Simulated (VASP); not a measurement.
# Si (Fd-3m) in VASP: single point with LDA

Aim: the single point of Si with LDA.

Everything below comes from runs of VASP 6.6.1. Logs are shortened: lines on timing, memory, paths and dates and some standing lists are left out, and cuts for length are marked.

## (1) The cell of the first run

The structure is cubic, space group Fd-3m (No. 227). The conventional cell has a = 5.402 Å, b = 5.402 Å, c = 5.402 Å, α = 90.00°, β = 90.00°, γ = 90.00°. Within 3.1 Å of Si (site symmetry -43m) lie 4 Si at 2.34 Å.

## (2) Single point, LDA

The input, INCAR:

```
PREC     = Accurate       # precision mode
ENCUT    = 520            # plane-wave cutoff, eV
EDIFF    = 1E-6           # SCF threshold, eV
ISMEAR   = 0              # smearing method
SIGMA    = 0.02           # smearing width, eV
LREAL    = F              # projectors in reciprocal space
LASPH    = T              # aspherical terms in the spheres
NELM     = 60             # most SCF steps
ALGO     = Normal         # electronic algorithm
ISIF     = 2              # what is computed and relaxed
LWAVE    = F              # write WAVECAR
LCHARG   = F              # write CHGCAR
GGA      = CA             # functional
NBANDS   = 11             # bands
```

The input, KPOINTS:

```
Automatic mesh
0
Gamma
  8 8 8
```

The input, POSCAR:

```
Si
1.0
    0.0000000000      2.7009711439      2.7009711439
    2.7009711439      0.0000000000      2.7009711439
    2.7009711439      2.7009711439      0.0000000000
Si
2
Direct
    0.7500000000      0.7500000000      0.7500000000
    0.5000000000      0.5000000000      0.5000000000
```

Potentials or basis: VASP PAW LDA potentials, release 64 (Si).

Run with:

```console
> cat potpaw_LDA.64/Si/POTCAR > POTCAR
> mpirun -np 1 vasp_std > vasp.out
```

OUTCAR:

```text
PREC = Accurate
   ENCUT = 520
   EDIFF = 1E-6
   ISMEAR = 0
   LREAL = F
   LASPH = T
   NELM = 60
   ISIF = 2
   GGA = CA

 ion  position               nearest neighbor table
   1  0.750  0.750  0.750-   2 2.34   2 2.34   2 2.34   2 2.34
   2  0.500  0.500  0.500-   1 2.34   1 2.34   1 2.34   1 2.34

  LATTYP: Found a face centered cubic cell.
 ALAT       =     5.4019422878

  Lattice vectors:

 A1 = (   0.0000000000,   2.7009711439,   2.7009711439)
 A2 = (   2.7009711439,   0.0000000000,   2.7009711439)
 A3 = (   2.7009711439,   2.7009711439,   0.0000000000)

Analysis of symmetry for initial positions (statically):
=====================================================================
 Subroutine PRICEL returns:
 Original cell was already a primitive cell.

 Routine SETGRP: Setting up the symmetry group for a
 face centered cubic supercell.

 Subroutine GETGRP returns: Found 48 space group operations
 (whereof 24 operations were pure point group operations)
 out of a pool of 48 trial point group operations.

The static configuration has the point symmetry T_d .
 The point group associated with its full space group is O_h .

Analysis of symmetry for dynamics (positions and initial velocities):
=====================================================================
 Subroutine PRICEL returns:
 Original cell was already a primitive cell.

 Routine SETGRP: Setting up the symmetry group for a
 face centered cubic supercell.

 Subroutine GETGRP returns: Found 48 space group operations
 (whereof 24 operations were pure point group operations)
 out of a pool of 48 trial point group operations.

The dynamic configuration has the point symmetry T_d .
 The point group associated with its full space group is O_h .

 Subroutine INISYM returns: Found 48 space group operations
 (whereof 24 operations are pure point group operations),
 and found     1 'primitive' translations

----------------------------------------------------------------------------------------

                                     Primitive cell

  volume of cell :      39.4085

  direct lattice vectors                    reciprocal lattice vectors
     0.000000000  2.700971144  2.700971144    -0.185118601  0.185118601  0.185118601
     2.700971144  0.000000000  2.700971144     0.185118601 -0.185118601  0.185118601
     2.700971144  2.700971144  0.000000000     0.185118601  0.185118601 -0.185118601

  length of vectors
     3.819750023  3.819750023  3.819750023     0.320634823  0.320634823  0.320634823

  position of ions in fractional coordinates (direct lattice)
     0.750000000  0.750000000  0.750000000
     0.500000000  0.500000000  0.500000000

  ion indices of the primitive-cell ions
   primitive index   ion index
                 1           1
                 2           2

----------------------------------------------------------------------------------------

 KPOINTS: Automatic mesh

Automatic generation of k-mesh.
 Grid dimensions read from file:
 generate k-points for:    8    8    8

 Generating k-lattice:

  Cartesian coordinates                     Fractional coordinates (reciprocal lattice)
    -0.023139825  0.023139825  0.023139825     0.125000000  0.000000000  0.000000000
     0.023139825 -0.023139825  0.023139825     0.000000000  0.125000000  0.000000000
     0.023139825  0.023139825 -0.023139825     0.000000000  0.000000000  0.125000000

  Length of vectors
     0.040079353  0.040079353  0.040079353

  Shift w.r.t. Gamma in fractional coordinates (k-lattice)
     0.000000000  0.000000000  0.000000000

 Subroutine IBZKPT returns following result:
 ===========================================

 Found     29 irreducible k-points:

 Following reciprocal coordinates:
            Coordinates               Weight
  0.000000  0.000000  0.000000      1.000000
  0.125000  0.000000  0.000000      8.000000
  0.250000  0.000000  0.000000      8.000000
  0.375000  0.000000  0.000000      8.000000
  0.500000  0.000000  0.000000      4.000000
  0.125000  0.125000  0.000000      6.000000
[... 16 lines left out ...]
  0.500000  0.250000  0.125000     48.000000
 -0.375000  0.250000  0.125000     24.000000
 [... further k-points ...]
   k-points           NKPTS =     29   k-points in BZ     NKDIM =     29   number of bands    NBANDS=     11
   number of dos      NEDOS =    301   number of ions     NIONS =      2
   total plane-waves  NPLWV =  21952
   dimension x,y,z NGX =    28 NGY =   28 NGZ =   28
   dimension x,y,z NGXF=    56 NGYF=   56 NGZF=   56
   ions per type =               2
   NGX,Y,Z   is equivalent  to a cutoff of  12.19, 12.19, 12.19 a.u.
   NGXF,Y,Z  is equivalent  to a cutoff of  24.37, 24.37, 24.37 a.u.
 SYSTEM =  unknown system
   PREC   = accura    normal or accurate (medium, high low for compatibility)
   ISTART =      0    job   : 0-new  1-cont  2-samecut
   ICHARG =      2    charge: 1-file 2-atom 10-const
   ISPIN  =      1    spin polarized calculation?
   LNONCOLLINEAR =      F non collinear calculations
   LSORBIT =      F    spin-orbit coupling
   LASPH  =      T    aspherical Exc in radial PAW
   ENCUT  =  520.0 eV  38.22 Ry    6.18 a.u.   7.10  7.10  7.10*2*pi/ulx,y,z
   NELM   =     60;   NELMIN=  2; NELMDL= -5     # of ELM steps
   EDIFF  = 0.1E-05   stopping-criterion for ELM
   LREAL  =      F    real-space projection
   EDIFFG = 0.1E-04   stopping-criterion for IOM
   NSW    =      0    number of steps for IOM
   IBRION =     -1    ionic relax: 0-MD 1-quasi-New 2-CG
   NFREE  =      0    steps in history (QN), initial steepest desc. (CG)
   ISIF   =      2    stress and relaxation
   ISYM   =      2    0-nonsym 1-usesym 2-fastsym
   POTIM  = 0.5000    time-step for ionic-motion
   TEBEG  =    0.0;   TEEND  =   0.0 temperature during run
   PSTRESS=    0.0 pullay stress
   NELECT =       8.0000    total number of electrons
   NUPDOWN=      -1.0000    fix difference up-down
   EMIN   =  10.00;   EMAX   =-10.00  energy-range for DOS
   EFERMI =   0.00;   METHOD = LEGACY
   ISMEAR =     0;   SIGMA  =   0.02  broadening in eV -4-tet -1-fermi 0-gaus
   EFERMI_NEDOS =   21; number of points for ismear=-14 and -15
   IALGO  =     38    algorithm
   IMIX   =      4    mixing-type and parameters
     AMIX     =   0.40;   BMIX     =  1.00
     AMIX_MAG =   1.60;   BMIX_MAG =  1.00
  volume/ion in A,a.u.               =      19.70       132.97
  Fermi-wavevector in a.u.,A,eV,Ry     =   0.962147  1.818195 12.595285  0.925727
  Thomas-Fermi vector in A             =   2.091581
   LORBIT       =      0    0 simple, 1 ext, 2 COOP (PROOUT), +10 PAW based schemes
   GGA     = CA    functional components
   LHFCALC =     F    Hartree Fock is set to
   AEXX    =    0.0000 exact exchange contribution
   IVDW    =     0    specifies the selected vdW correction
   LEPSILON=     F    determine dielectric tensor
   LRPA    =     F    only Hartree local field effects (RPA)
 non-spin polarized calculation
 Gauss-broadening in eV      SIGMA  =   0.02
  energy-cutoff  :      520.00
  volume of cell :       39.41
 maximum number of plane-waves:      1072
   NGX = 15   NGY = 15   NGZ = 15

 number of electron       8.0000001 magnetization

 Free energy of the ion-electron system (eV)
  ---------------------------------------------------
  ext. energy  EPLUGINS =         0.00000000
  ---------------------------------------------------
  free energy    TOTEN  =       -11.91556938 eV

  energy without entropy =      -11.91556938  energy(sigma->0) =      -11.91556938

 E-fermi :   6.0811     XC(G=0):  -9.6651

 val. band max:        5.9350070050   @ k =   0.0000   0.0000   0.0000
 cond. band min:       6.4244030773   @ k =   0.3750   0.3750   0.0000
 fundamental gap:      0.4893960723
 Fermi energy:         6.0811446386

 k-point     1 :       0.0000    0.0000    0.0000
  band No.  band energies     occupation
      1      -6.1320      2.00000
      2       5.9350      2.00000
      3       5.9350      2.00000
      4       5.9350      2.00000
      5       8.4651      0.00000
      6       8.4651      0.00000
      7       8.4651      0.00000
      8       9.3272      0.00000
      9      13.6702      0.00000
     10      13.6702      0.00000
     11      13.6792      0.00000

 k-point     2 :       0.1250    0.0000    0.0000
  band No.  band energies     occupation
      1      -5.9250      2.00000
      2       4.3178      2.00000
      3       5.6408      2.00000
      4       5.6408      2.00000
      5       8.4029      0.00000
      6       8.8958      0.00000
      7       8.8958      0.00000
      8      10.6585      0.00000
      9      13.1591      0.00000
     10      13.1591      0.00000
     11      14.4933      0.00000

 k-point     3 :       0.2500    0.0000    0.0000
  band No.  band energies     occupation
      1      -5.3205      2.00000
      2       1.9628      2.00000
      3       5.1657      2.00000
      4       5.1657      2.00000
      5       7.9184      0.00000
      6       9.4101      0.00000
      7       9.4101      0.00000
      8      12.8299      0.00000
      9      13.1037      0.00000
     10      13.1037      0.00000
     11      14.7638      0.00000

 k-point     4 :       0.3750    0.0000    0.0000
  band No.  band energies     occupation
      1      -4.4099      2.00000
      2      -0.0854      2.00000
      3       4.8377      2.00000
      4       4.8377      2.00000
      5       7.5500      0.00000
      6       9.3376      0.00000
      7       9.3376      0.00000
      8      13.6475      0.00000
      9      14.5068      0.00000
     10      14.5068      0.00000
     11      15.5646      0.00000

 k-point     5 :       0.5000    0.0000    0.0000
  band No.  band energies     occupation
      1      -3.7530      2.00000
      2      -1.1307      2.00000
      3       4.7259      2.00000
      4       4.7259      2.00000
      5       7.4211      0.00000
      6       9.2194      0.00000
      7       9.2194      0.00000
      8      13.4718      0.00000
      9      16.4931      0.00000
     10      16.4931      0.00000
     11      17.2143      0.00000
[... 211 lines left out ...]
 k-point    21 :       0.5000    0.5000    0.0000
  band No.  band energies     occupation
      1      -1.9304      2.00000
      2      -1.9304      2.00000
      3       3.0401      2.00000
      4       3.0401      2.00000
      5       6.5079      0.00000
      6       6.5079      0.00000
      7      16.0491      0.00000
      8      16.0491      0.00000
      9      16.9072      0.00000
     10      16.9072      0.00000
     11      18.5136      0.00000

 k-point    22 :       0.3750    0.2500    0.1250
  band No.  band energies     occupation
      1      -4.7832      2.00000
      2       1.6241      2.00000
      3       3.1590      2.00000
      4       4.4842      2.00000
      5       8.3145      0.00000
      6       9.8058      0.00000
      7      10.0501      0.00000
      8      11.4201      0.00000
      9      13.7147      0.00000
     10      16.2147      0.00000
     11      16.9147      0.00000

 k-point    23 :       0.5000    0.2500    0.1250
  band No.  band energies     occupation
      1      -3.8788      2.00000
      2       0.0469      2.00000
      3       2.5459      2.00000
      4       3.9689      2.00000
      5       8.7416      0.00000
      6       9.4311      0.00000
      7      10.8999      0.00000
      8      11.8495      0.00000
      9      14.9446      0.00000
     10      15.6229      0.00000
     11      17.8700      0.00000

 k-point    24 :      -0.3750    0.2500    0.1250
  band No.  band energies     occupation
      1      -3.2085      2.00000
      2      -0.9220      2.00000
      3       2.4194      2.00000
      4       3.7332      2.00000
      5       8.9552      0.00000
      6       8.9746      0.00000
      7      11.8274      0.00000
      8      13.0035      0.00000
      9      13.3029      0.00000
     10      16.4683      0.00000
     11      17.6291      0.00000

 [... further k-points ...]

------------------------ aborting loop because EDIFF is reached ----------------------------------------

  FORCE on cell =-STRESS in cart. coord.  units (eV):
  Direction    XX          YY          ZZ          XY          YZ          ZX
  --------------------------------------------------------------------------------------
  -------------------------------------------------------------------------------------
  Total        0.0137678      0.0137678      0.0137678     -0.0000000      0.0000000      0.0000000
  in kB        0.5597407      0.5597407      0.5597407     -0.0000000      0.0000000      0.0000000
  external PRESSURE =       0.5597407 kB  Pullay stress =       0.0000000 kB

 VOLUME and BASIS-vectors are now :
 -----------------------------------------------------------------------------
  energy-cutoff  :      520.00
  volume of cell :       39.41
      direct lattice vectors                 reciprocal lattice vectors
     0.000000000  2.700971144  2.700971144    -0.185118601  0.185118601  0.185118601
     2.700971144  0.000000000  2.700971144     0.185118601 -0.185118601  0.185118601
     2.700971144  2.700971144  0.000000000     0.185118601  0.185118601 -0.185118601

 POSITION                                       TOTAL-FORCE (eV/Angst)
 -----------------------------------------------------------------------------------
      4.05146      4.05146      4.05146        -0.000000     -0.000000      0.000000
      2.70097      2.70097      2.70097         0.000000      0.000000      0.000000
 -----------------------------------------------------------------------------------
    total drift:                                0.000000      0.000000     -0.000000

  FREE ENERGIE OF THE ION-ELECTRON SYSTEM (eV)
  ---------------------------------------------------
  free  energy   TOTEN  =       -11.9155693787 eV

  energy  without entropy=      -11.9155693787  energy(sigma->0) =      -11.91556938
```

Run time: 3.9 s. Hardware: 1 thread of Intel Xeon 6975P-C, shared host; peak memory 0.13 GiB.

Results:

* Free energy: -11.9156 eV
* Pressure: 0.1 GPa
* Band gap on the k mesh: 0.49 eV, indirect (least direct gap 2.53 eV)

Levels at points of the mesh, in eV from the valence-band top:
```
           k point  band 1  band 2  band 3  band 4  band 5  band 6  band 7  band 8
(0.00, 0.00, 0.00)  -12.07    0.00    0.00    0.00    2.53    2.53    2.53    3.39
(0.50, 0.00, 0.00)   -9.69   -7.07   -1.21   -1.21    1.49    3.28    3.28    7.54
(0.50, 0.50, 0.00)   -7.87   -7.87   -2.89   -2.89    0.57    0.57   10.11   10.11
```
